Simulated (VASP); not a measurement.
# Cr in VASP: notebook

The runs below take Cr through single point, with BLYP.

All numbers are computed with VASP 6.6.1; they aren't measurements. Logs are shortened: lines on timing, memory, paths and dates and some standing lists are left out, and cuts for length are marked.

### Step 1. The cell of the first run

The typed cell holds 2 atoms: a = 2.807 Å, b = 2.807 Å, c = 4.277 Å, α = 97.14°, β = 97.14°, γ = 128.41°.

### Step 2. Single point, BLYP (12.65 Å³/atom)

The input, INCAR:

```
PREC = Accurate
ENCUT = 520
EDIFF = 1E-6
ISMEAR = -1
SIGMA = 0.1
LREAL = F
LASPH = T
NELM = 80
ALGO = Normal
ISIF = 2
LWAVE = F
LCHARG = F
GGA = B5
ALDAX = 1.0
AGGAX = 1.0
AGGAC = 1.0
ALDAC = 0.0
NBANDS = 19
```

The input, KPOINTS:

```
regular mesh
0
Gamma
  17 17 9
```

The input, POSCAR:

```
Cr
1.0
   -1.7871598457      1.7871228142      1.2215121904
    1.7871228142     -1.7871598457      1.2215121904
    2.8980688225      2.8980688225     -1.2215800136
Cr
2
Direct
    0.9999954276      0.0000045724      0.0000000000
    0.7500045724      0.2499954276      0.5000000000
```

Potentials or basis: VASP PAW PBE potentials, release 64 (Cr_pv).

Command:

```sh
> cat potpaw_PBE.64/Cr_pv/POTCAR > POTCAR
> mpirun -np 1 vasp_std > vasp.out
```

OUTCAR:

```text
PREC = Accurate
   ENCUT = 520
   EDIFF = 1E-6
   ISMEAR = -1
   LREAL = F
   LASPH = T
   NELM = 80
   ISIF = 2
   GGA = B5

 ion  position               nearest neighbor table
   1  1.000  0.000  0.000-   2 2.48   2 2.48   2 2.48   2 2.48   2 3.03   2 3.03   2 3.03   2 3.03

   2  0.750  0.250  0.500-   1 2.48   1 2.48   1 2.48   1 2.48   1 3.03   1 3.03   1 3.03   1 3.03

  Warning from LATTYP: Got some problem with cell dimensions!
  Tried to take original basis but could not verify dimensions!
  LATTYP: Found a base centered monoclinic cell.
 ALAT       =     2.4430243814
 B/A-ratio  =     2.0690743211
 C/A-ratio  =     1.7505253327
 COS(beta)  =    -0.2855921397

  Lattice vectors:

 A1 = (   1.7871598457,  -1.7871228142,  -1.2215121904)
 A2 = (  -1.7871228142,   1.7871598457,  -1.2215121904)
 A3 = (   2.8980317910,   2.8980317910,   1.2214443672)

Analysis of symmetry for initial positions (statically):
=====================================================================
 Subroutine PRICEL returns:
 Original cell was already a primitive cell.

 Routine SETGRP: Setting up the symmetry group for a
 base centered monoclinic supercell.

 Subroutine GETGRP returns: Found  4 space group operations
 (whereof  2 operations were pure point group operations)
 out of a pool of  4 trial point group operations.

The static configuration has the point symmetry C_2 .
 The point group associated with its full space group is C_2h.

Analysis of symmetry for dynamics (positions and initial velocities):
=====================================================================
 Subroutine PRICEL returns:
 Original cell was already a primitive cell.

 Routine SETGRP: Setting up the symmetry group for a
 base centered monoclinic supercell.

 Subroutine GETGRP returns: Found  4 space group operations
 (whereof  2 operations were pure point group operations)
 out of a pool of  4 trial point group operations.

The dynamic configuration has the point symmetry C_2 .
 The point group associated with its full space group is C_2h.

 Subroutine INISYM returns: Found  4 space group operations
 (whereof  2 operations are pure point group operations),
 and found     1 'primitive' translations

----------------------------------------------------------------------------------------

                                     Primitive cell

[... 86 lines left out ...]
   LSORBIT =      F    spin-orbit coupling
   LASPH  =      T    aspherical Exc in radial PAW
   ENCUT  =  520.0 eV  38.22 Ry    6.18 a.u.   5.22  5.22  7.95*2*pi/ulx,y,z
   NELM   =     80;   NELMIN=  2; NELMDL= -5     # of ELM steps
   EDIFF  = 0.1E-05   stopping-criterion for ELM
   LREAL  =      F    real-space projection
   EDIFFG = 0.1E-04   stopping-criterion for IOM
   NSW    =      0    number of steps for IOM
   IBRION =     -1    ionic relax: 0-MD 1-quasi-New 2-CG
   NFREE  =      0    steps in history (QN), initial steepest desc. (CG)
   ISIF   =      2    stress and relaxation
   ISYM   =      2    0-nonsym 1-usesym 2-fastsym
   POTIM  = 0.5000    time-step for ionic-motion
   TEBEG  =    0.0;   TEEND  =   0.0 temperature during run
   PSTRESS=    0.0 pullay stress
   NELECT =      24.0000    total number of electrons
   NUPDOWN=      -1.0000    fix difference up-down
   EMIN   =  10.00;   EMAX   =-10.00  energy-range for DOS
   EFERMI =   0.00;   METHOD = LEGACY
   ISMEAR =    -1;   SIGMA  =   0.10  broadening in eV -4-tet -1-fermi 0-gaus
   EFERMI_NEDOS =   21; number of points for ismear=-14 and -15
   IALGO  =     38    algorithm
   IMIX   =      4    mixing-type and parameters
     AMIX     =   0.40;   BMIX     =  1.00
     AMIX_MAG =   1.60;   BMIX_MAG =  1.00
  volume/ion in A,a.u.               =      12.65        85.39
  Fermi-wavevector in a.u.,A,eV,Ry     =   1.608438  3.039507 35.199270  2.587073
  Thomas-Fermi vector in A             =   2.704308
   LORBIT       =      0    0 simple, 1 ext, 2 COOP (PROOUT), +10 PAW based schemes
   GGA     = B5    functional components
   LHFCALC =     F    Hartree Fock is set to
   AEXX    =    0.0000 exact exchange contribution
   IVDW    =     0    specifies the selected vdW correction
   LEPSILON=     F    determine dielectric tensor
   LRPA    =     F    only Hartree local field effects (RPA)
 non-spin polarized calculation
  energy-cutoff  :      520.00
  volume of cell :       25.31
 maximum number of plane-waves:       699
 NGX is ok and might be reduce to    24

 number of electron      23.9999988 magnetization

 Free energy of the ion-electron system (eV)
  ---------------------------------------------------
  ext. energy  EPLUGINS =         0.00000000
  ---------------------------------------------------
  free energy    TOTEN  =       -16.31393828 eV

  energy without entropy =      -16.24805990  energy(sigma->0) =      -16.28099909

 E-fermi :  10.0718     XC(G=0): -12.5616

 val. band max:       10.0717785036   @ k =  -0.1176   0.4118   0.2222
 cond. band min:      10.0750582307   @ k =   0.4118   0.0588   0.4444
 fundamental gap:      0.0032797270
 Fermi energy:        10.0717826563

 k-point     1 :       0.0000    0.0000    0.0000
  band No.  band energies     occupation
      1     -33.1391      2.00000
      2     -32.7098      2.00000
      3     -32.4893      2.00000
      4     -32.3927      2.00000
      5     -32.3886      2.00000
      6     -32.3219      2.00000
[... 505 lines left out ...]
      6     -32.3283      2.00000
[... 11 lines left out ...]
     18      13.6473      0.00000
     19      17.0578      0.00000

 [... further k-points ...]

------------------------ aborting loop because EDIFF is reached ----------------------------------------

  FORCE on cell =-STRESS in cart. coord.  units (eV):
  Direction    XX          YY          ZZ          XY          YZ          ZX
  --------------------------------------------------------------------------------------
  -------------------------------------------------------------------------------------
  Total       -1.2851858     -1.2851858     -1.2802418     -0.0467565      0.0003998      0.0003997
  in kB      -81.3680484    -81.3680484    -81.0550283     -2.9602613      0.0253095      0.0253073
  external PRESSURE =     -81.2637083 kB  Pullay stress =       0.0000000 kB

 VOLUME and BASIS-vectors are now :
 -----------------------------------------------------------------------------
  energy-cutoff  :      520.00
  volume of cell :       25.31
      direct lattice vectors                 reciprocal lattice vectors
    -1.787159846  1.787122814  1.221512190    -0.053618526  0.226157892  0.409331318
     1.787122814 -1.787159846  1.221512190     0.226157892 -0.053618526  0.409331318
     2.898068822  2.898068822 -1.221580014     0.172529786  0.172529786  0.000005230

 POSITION                                       TOTAL-FORCE (eV/Angst)
 -----------------------------------------------------------------------------------
     -1.78714      1.78711      1.22151         0.000133     -0.000133     -0.000000
      0.55543      2.34260      0.61072        -0.000133      0.000133      0.000000
 -----------------------------------------------------------------------------------
    total drift:                               -0.000000     -0.000000      0.000000

  FREE ENERGIE OF THE ION-ELECTRON SYSTEM (eV)
  ---------------------------------------------------
  free  energy   TOTEN  =       -16.3139382817 eV

  energy  without entropy=      -16.2480598984  energy(sigma->0) =      -16.28099909
```

stdout:

```text
POSCAR found type information on POSCAR Cr
 POSCAR found :  1 types and       2 ions
 scaLAPACK will be used
 -----------------------------------------------------------------------------
|                                                                             |
|                                                                             |
|     You enforced a specific xc type in the INCAR file but a different       |
|     I HOPE YOU KNOW WHAT YOU ARE DOING!                                     |
|                                                                             |
 -----------------------------------------------------------------------------

 LDA part: xc-table for (Slater(with rela. corr.)+VWN5), standard interpolation
 POSCAR, INCAR and KPOINTS ok, starting setup
 FFT: planning ... GRIDC
 FFT: planning ... GRID_SOFT
 FFT: planning ... GRID
 WAVECAR not read
 entering main loop
```

It took 3.8 min on 1 thread of Intel Xeon 8481C, shared host; peak memory 0.37 GiB.

Results:

| Item | Value |
| --- | --- |
| Free energy | -16.3139 eV |
| Pressure | -8.1 GPa |
| Band gap on the k mesh | zero (bands 12 and 13 overlap by 0.92 eV) |

Stress tensor (GPa, compression positive):
```
-8.14 -0.30  0.00
-0.30 -8.14  0.00
 0.00  0.00 -8.11
```

Caveat: the cell stands under tension; the PAW data sets were made with another functional, which shifts forces and pressure a little; the run has no spin polarisation.

### Step 3. Single point, BLYP (13.14 Å³/atom)

This run uses another cell than the first one, of 13.14 Å³/atom.

The input, INCAR:

```
PREC     = Accurate       # precision mode
ENCUT    = 520            # plane-wave cutoff, eV
EDIFF    = 1E-6           # SCF threshold, eV
ISMEAR   = -1             # smearing method
SIGMA    = 0.1            # smearing width, eV
LREAL    = F              # projectors in reciprocal space
LASPH    = T              # aspherical terms in the spheres
NELM     = 60             # most SCF steps
ALGO     = Normal         # electronic algorithm
ISIF     = 2              # what is computed and relaxed
LWAVE    = F              # write WAVECAR
LCHARG   = F              # write CHGCAR
GGA      = B5             # functional
ALDAX    = 1.0          
AGGAX    = 1.0          
AGGAC    = 1.0          
ALDAC    = 0.0          
NBANDS   = 19             # bands
```

KPOINTS is that of step 2.

The input, POSCAR:

```
Cr
1.0
   -1.8097845240      1.8097470238      1.2369760116
    1.8097470238     -1.8097845240      1.2369760116
    2.9347571328      2.9347571328     -1.2370446934
Cr
2
Direct
    0.9999954276      0.0000045724      0.0000000000
    0.7500045724      0.2499954276      0.5000000000
```

Potentials or basis: VASP PAW PBE potentials, release 64 (Cr_pv).

Command:

```sh
> cat potpaw_PBE.64/Cr_pv/POTCAR > POTCAR
> mpirun -np 1 vasp_std > vasp.out
```

Run time: 3.9 min. Hardware: 1 thread of Intel Xeon 8481C, shared host; peak memory 0.38 GiB.

Results (log left out):

| Property | Result |
| --- | --- |
| Free energy | -16.2450 eV |
| Pressure | -14.5 GPa |
| Band gap on the k mesh | zero (bands 12 and 13 overlap by 0.86 eV) |

Stress tensor (GPa, compression positive):
```
-14.56  -0.58   0.00
 -0.58 -14.56   0.00
  0.00   0.00 -14.53
```

Levels at points of the mesh, in eV from the Fermi level:
| k point | band 10 | band 11 | band 12 | band 13 | band 14 | band 15 |
| --- | --- | --- | --- | --- | --- | --- |
| (0.00, 0.00, 0.00) | -1.39 | -0.76 | 0.43 | 0.68 | 0.68 | 1.33 |

Caveat: the cell stands under tension; the PAW data sets were made with another functional, which shifts forces and pressure a little; the run has no spin polarisation. Spin polarisation is off, so any magnetic state and its effect on volume and gap are missing.
